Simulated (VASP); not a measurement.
# SnO (P2_1) in VASP: single point with PBE+D3(BJ)

Aim: the single point of SnO with PBE+D3(BJ).

Program: VASP 6.6.1. These are calculated values, not measurements. Logs are shortened: lines on timing, memory, paths and dates and some standing lists are left out, and cuts for length are marked.

## (1) The cell of the first run

Symmetry: P2_1, No. 4, monoclinic system. Conventional cell: a = 3.471 Å, b = 3.912 Å, c = 5.933 Å, α = 90.00°, β = 91.48°, γ = 90.00°. Sn (site symmetry 1) has 3 O at 2.20 to 2.23 Å within 2.9 Å. Within 3.0 Å of O (site symmetry 1) lie 3 Sn at 2.20 to 2.23 Å and 4 O at 2.94 to 2.98 Å.

## (2) Single point, PBE+D3(BJ)

INCAR reads:

```
SYSTEM = SnO
ALGO = Normal
EDIFF = 1E-6
ENCUT = 600
GGA = PE
GGA_COMPAT = .False.
ISIF = 2
ISMEAR = 0
IVDW = 12
LASPH = .True.
LCHARG = .False.
LREAL = .False.
LWAVE = .False.
NBANDS = 28
NELM = 120
PREC = Accurate
SIGMA = 0.05
```

KPOINTS reads:

```
k-points
0
Gamma
  8 6 8
  0 0 0
```

POSCAR reads:

```
SnO
1.0
    3.4703534150     -0.0446891271      0.0000000000
   -0.0763894680      5.9320570414      0.0000000000
    0.0000000000      0.0000000000      3.9124910623
Sn O
2 2
Direct
    0.0000000000      0.2345104856      0.5269946555
    0.5000000000      0.7654895144      0.0269946555
    0.0000000000      0.8836051479      0.7230063445
    0.5000000000      0.1163948521      0.2230063445
```

Potentials or basis: VASP PAW PBE potentials, release 64 (Sn_d, O).

Command:

```sh
$ cat potpaw_PBE.64/Sn_d/POTCAR potpaw_PBE.64/O/POTCAR > POTCAR
$ mpirun -np 1 vasp_std > vasp.out
```

OUTCAR:

```text
SYSTEM = SnO
   EDIFF = 1E-6
   ENCUT = 600
   GGA = PE
   ISIF = 2
   ISMEAR = 0
   IVDW = 12
   LASPH = .True.
   LREAL = .False.
   NELM = 120
   PREC = Accurate
 IVDW          = 12

 ion  position               nearest neighbor table
   1  0.000  0.235  0.527-   4 2.20   3 2.22   4 2.23
   2  0.500  0.765  0.027-   3 2.20   4 2.22   3 2.23
   3  0.000  0.884  0.723-   2 2.20   1 2.22   2 2.23
   4  0.500  0.116  0.223-   1 2.20   2 2.22   1 2.23

  LATTYP: Found a simple monoclinic cell.
 ALAT       =     3.4706411429
 B/A-ratio  =     1.1273107478
 C/A-ratio  =     1.7093524296
 COS(beta)  =    -0.0257505287

  Lattice vectors:

 A1 = (   3.4703534150,  -0.0446891271,   0.0000000000)
 A2 = (   0.0000000000,   0.0000000000,  -3.9124910623)
 A3 = (  -0.0763894680,   5.9320570414,   0.0000000000)

Analysis of symmetry for initial positions (statically):
=====================================================================
 Subroutine PRICEL returns:
 Original cell was already a primitive cell.

 Routine SETGRP: Setting up the symmetry group for a
 simple monoclinic supercell.

 Subroutine GETGRP returns: Found  2 space group operations
 (whereof  1 operations were pure point group operations)
 out of a pool of  4 trial point group operations.

The static configuration has the point symmetry C_1 .
 The point group associated with its full space group is C_2 .

Analysis of symmetry for dynamics (positions and initial velocities):
=====================================================================
 Subroutine PRICEL returns:
 Original cell was already a primitive cell.

 Routine SETGRP: Setting up the symmetry group for a
 simple monoclinic supercell.

 Subroutine GETGRP returns: Found  2 space group operations
 (whereof  1 operations were pure point group operations)
 out of a pool of  4 trial point group operations.

The dynamic configuration has the point symmetry C_1 .
 The point group associated with its full space group is C_2 .

 Subroutine INISYM returns: Found  2 space group operations
 (whereof  1 operations are pure point group operations),
 and found     1 'primitive' translations

----------------------------------------------------------------------------------------

                                     Primitive cell

  volume of cell :      80.5305

  direct lattice vectors                    reciprocal lattice vectors
     3.470353415 -0.044689127  0.000000000     0.288202882  0.003711304  0.000000000
    -0.076389468  5.932057041  0.000000000     0.002171175  0.168603546  0.000000000
     0.000000000  0.000000000  3.912491062     0.000000000  0.000000000  0.255591638

  length of vectors
     3.470641143  5.932548870  3.912491062     0.288226777  0.168617525  0.255591638

  position of ions in fractional coordinates (direct lattice)
     0.000000000  0.234510486  0.526994655
     0.500000000  0.765489514  0.026994655
     0.000000000  0.883605148  0.723006345
     0.500000000  0.116394852  0.223006344

  ion indices of the primitive-cell ions
   primitive index   ion index
                 1           1
                 2           2
                 3           3
                 4           4

----------------------------------------------------------------------------------------

 KPOINTS: k-points

Automatic generation of k-mesh.
 Grid dimensions read from file:
 generate k-points for:    8    6    8

 Generating k-lattice:

  Cartesian coordinates                     Fractional coordinates (reciprocal lattice)
     0.036025360  0.000463913  0.000000000     0.125000000  0.000000000  0.000000000
     0.000361863  0.028100591  0.000000000     0.000000000  0.166666667  0.000000000
     0.000000000  0.000000000  0.031948955     0.000000000  0.000000000  0.125000000

  Length of vectors
     0.036028347  0.028102921  0.031948955

  Shift w.r.t. Gamma in fractional coordinates (k-lattice)
     0.000000000  0.000000000  0.000000000

 Subroutine IBZKPT returns following result:
 ===========================================

 Found    130 irreducible k-points:

 Following reciprocal coordinates:
            Coordinates               Weight
  0.000000  0.000000  0.000000      1.000000
  0.125000  0.000000  0.000000      2.000000
  0.250000  0.000000  0.000000      2.000000
  0.375000  0.000000  0.000000      2.000000
  0.500000  0.000000  0.000000      1.000000
 -0.000000  0.166667  0.000000      2.000000
[... 16 lines left out ...]
  0.125000  0.500000  0.000000      2.000000
  0.250000  0.500000  0.000000      2.000000
 [... further k-points ...]
   k-points           NKPTS =    130   k-points in BZ     NKDIM =    130   number of bands    NBANDS=     28
   number of dos      NEDOS =    301   number of ions     NIONS =      4
   total plane-waves  NPLWV =  43008
   dimension x,y,z NGX =    28 NGY =   48 NGZ =   32
   dimension x,y,z NGXF=    56 NGYF=   96 NGZF=   64
   ions per type =               2   2
   NGX,Y,Z   is equivalent  to a cutoff of  13.41, 13.45, 13.60 a.u.
   NGXF,Y,Z  is equivalent  to a cutoff of  26.82, 26.90, 27.19 a.u.
 SYSTEM =  SnO
   PREC   = accura    normal or accurate (medium, high low for compatibility)
   ISTART =      0    job   : 0-new  1-cont  2-samecut
   ICHARG =      2    charge: 1-file 2-atom 10-const
   ISPIN  =      1    spin polarized calculation?
   LNONCOLLINEAR =      F non collinear calculations
   LSORBIT =      F    spin-orbit coupling
   LASPH  =      T    aspherical Exc in radial PAW
   ENCUT  =  600.0 eV  44.10 Ry    6.64 a.u.   6.93 11.85  7.81*2*pi/ulx,y,z
   NELM   =    120;   NELMIN=  2; NELMDL= -5     # of ELM steps
   EDIFF  = 0.1E-05   stopping-criterion for ELM
   LREAL  =      F    real-space projection
[... 7 lines left out ...]
   TEBEG  =    0.0;   TEEND  =   0.0 temperature during run
   PSTRESS=    0.0 pullay stress
   NELECT =      40.0000    total number of electrons
   NUPDOWN=      -1.0000    fix difference up-down
   EMIN   =  10.00;   EMAX   =-10.00  energy-range for DOS
   EFERMI =   0.00;   METHOD = LEGACY
   ISMEAR =     0;   SIGMA  =   0.05  broadening in eV -4-tet -1-fermi 0-gaus
   EFERMI_NEDOS =   21; number of points for ismear=-14 and -15
   IALGO  =     38    algorithm
   IMIX   =      4    mixing-type and parameters
     AMIX     =   0.40;   BMIX     =  1.00
     AMIX_MAG =   1.60;   BMIX_MAG =  1.00
  volume/ion in A,a.u.               =      20.13       135.86
  Fermi-wavevector in a.u.,A,eV,Ry     =   1.296507  2.450042 22.870430  1.680929
  Thomas-Fermi vector in A             =   2.427958
   LORBIT       =      0    0 simple, 1 ext, 2 COOP (PROOUT), +10 PAW based schemes
   GGA     = PE    functional components
   LHFCALC =     F    Hartree Fock is set to
   AEXX    =    0.0000 exact exchange contribution
   IVDW    =    12    specifies the selected vdW correction
   LEPSILON=     F    determine dielectric tensor
   LRPA    =     F    only Hartree local field effects (RPA)
 non-spin polarized calculation
 Gauss-broadening in eV      SIGMA  =   0.05
  energy-cutoff  :      600.00
  volume of cell :       80.53
 maximum number of plane-waves:      2714
   NGX = 13   NGY = 23   NGZ = 15

 number of electron      39.9999999 magnetization

 Free energy of the ion-electron system (eV)
  ---------------------------------------------------
  ext. energy  EPLUGINS =         0.00000000
  ---------------------------------------------------
  free energy    TOTEN  =       -22.35037892 eV

  energy without entropy =      -22.35037892  energy(sigma->0) =      -22.35037892

 E-fermi :   5.0160     XC(G=0):  -9.5912

 val. band max:        4.7503197453   @ k =   0.0000   0.0000   0.0000
 cond. band min:       6.1687208107   @ k =   0.3750   0.5000   0.0000
 fundamental gap:      1.4184010654
 Fermi energy:         5.0160447065

 k-point     1 :       0.0000    0.0000    0.0000
  band No.  band energies     occupation
      1     -16.2673      2.00000
      2     -16.0813      2.00000
      3     -16.0378      2.00000
      4     -16.0005      2.00000
      5     -15.9829      2.00000
      6     -15.9550      2.00000
[... 20 lines left out ...]
     27      13.6634      0.00000
     28      14.3101      0.00000

 k-point     2 :       0.1250    0.0000    0.0000
  band No.  band energies     occupation
      1     -16.2605      2.00000
      2     -16.0722      2.00000
      3     -16.0337      2.00000
      4     -16.0181      2.00000
      5     -15.9869      2.00000
      6     -15.9560      2.00000
[... 20 lines left out ...]
     27      13.6696      0.00000
     28      14.7659      0.00000

 k-point     3 :       0.2500    0.0000    0.0000
  band No.  band energies     occupation
      1     -16.2515      2.00000
      2     -16.1075      2.00000
      3     -16.0207      2.00000
      4     -16.0158      2.00000
      5     -15.9920      2.00000
      6     -15.9603      2.00000
[... 20 lines left out ...]
     27      13.5897      0.00000
     28      14.8358      0.00000

 k-point     4 :       0.3750    0.0000    0.0000
  band No.  band energies     occupation
      1     -16.2479      2.00000
      2     -16.1799      2.00000
      3     -16.0031      2.00000
      4     -15.9958      2.00000
      5     -15.9902      2.00000
      6     -15.9709      2.00000
[... 578 lines left out ...]
     27      13.5439      0.00000
     28      15.1552      0.00000

 k-point    23 :       0.1250    0.5000    0.0000
  band No.  band energies     occupation
      1     -16.2556      2.00000
      2     -16.0743      2.00000
      3     -16.0299      2.00000
      4     -16.0180      2.00000
      5     -15.9872      2.00000
      6     -15.9607      2.00000
[... 20 lines left out ...]
     27      13.5514      0.00000
     28      15.2385      0.00000

 k-point    24 :       0.2500    0.5000    0.0000
  band No.  band energies     occupation
      1     -16.2516      2.00000
      2     -16.1074      2.00000
      3     -16.0200      2.00000
      4     -16.0176      2.00000
      5     -15.9890      2.00000
      6     -15.9643      2.00000
[... 20 lines left out ...]
     27      13.8573      0.00000
     28      14.9175      0.00000

 [... further k-points ...]

------------------------ aborting loop because EDIFF is reached ----------------------------------------

 Edisp (eV)   -0.82609

 E8    (eV) :    -0.3607

  FORCE on cell =-STRESS in cart. coord.  units (eV):
  Direction    XX          YY          ZZ          XY          YZ          ZX
  --------------------------------------------------------------------------------------
  -------------------------------------------------------------------------------------
  Total      -3.21138    -3.15570    -1.91482     0.36423     0.00000     0.00000
  in kB     -63.89124   -62.78352   -38.09593     7.24653     0.00000     0.00000
  external pressure =      -54.92 kB  Pullay stress =        0.00 kB

 VOLUME and BASIS-vectors are now :
 -----------------------------------------------------------------------------
  energy-cutoff  :      600.00
  volume of cell :       80.53
      direct lattice vectors                 reciprocal lattice vectors
     3.470353415 -0.044689127  0.000000000     0.288202882  0.003711304  0.000000000
    -0.076389468  5.932057041  0.000000000     0.002171175  0.168603546  0.000000000
     0.000000000  0.000000000  3.912491062     0.000000000  0.000000000  0.255591638

 POSITION                                       TOTAL-FORCE (eV/Angst)
 -----------------------------------------------------------------------------------
     -0.01791      1.39113      2.06186         0.085354     -0.922853     -0.193374
      1.67670      4.51858      0.10562        -0.085354      0.922853     -0.193374
     -0.06750      5.24160      2.82876        -0.054880      0.106730      0.193374
      1.72629      0.66812      0.87251         0.054880     -0.106730      0.193374
 -----------------------------------------------------------------------------------
    total drift:                               -0.000000      0.000000     -0.000103

  FREE ENERGIE OF THE ION-ELECTRON SYSTEM (eV)
  ---------------------------------------------------
  free  energy   TOTEN  =       -23.1764721903 eV

  energy  without entropy=      -23.1764721903  energy(sigma->0) =      -23.17647219
```

Run time: 4.7 min. Hardware: 1 thread of Oxide Virtual Turin-like, shared host; peak memory 0.38 GiB.

What came out:

```yaml
Free_energy: -23.1765 eV
Pressure: -5.5 GPa
Largest_force: 0.947 eV/Å
Band_gap_on_the_k_mesh: 1.42 eV (least direct gap 2.10 eV)
Dispersion_energy_per_atom: -0.207 eV
```

Forces in eV/Å, atoms in the order of the input:
```
Sn   0.085 -0.923 -0.193
Sn  -0.085  0.923 -0.193
O   -0.055  0.107  0.193
O    0.055 -0.107  0.193
```

Levels at points of the mesh, in eV from the valence-band top:
```tsv
k point	band 17	band 18	band 19	band 20	band 21	band 22	band 23	band 24
(0.00, 0.00, 0.00)	-3.08	-2.32	-1.75	0.00	3.01	3.41	5.98	6.16
(0.50, 0.00, 0.00)	-2.23	-2.19	-1.28	-1.12	2.58	2.62	5.40	5.45
(0.00, 0.50, 0.00)	-3.49	-2.35	-1.48	-1.25	3.35	4.43	4.77	5.37
(0.50, 0.50, 0.00)	-2.22	-2.21	-1.14	-0.97	1.89	1.99	6.07	6.21
(0.00, 0.00, 0.50)	-2.84	-2.84	-1.21	-1.21	2.25	2.25	5.23	5.23
(0.50, 0.00, 0.50)	-3.17	-3.17	-1.17	-1.17	2.25	2.25	4.47	4.47
(0.00, 0.50, 0.50)	-2.62	-2.62	-1.32	-1.32	1.82	1.82	5.59	5.59
(0.50, 0.50, 0.50)	-3.38	-3.38	-0.55	-0.55	2.49	2.49	3.96	3.96
```

Caveat: the cell stands under tension; spin-orbit coupling is left out, which moves the levels of the heavy elements. A k mesh can miss the band edges.
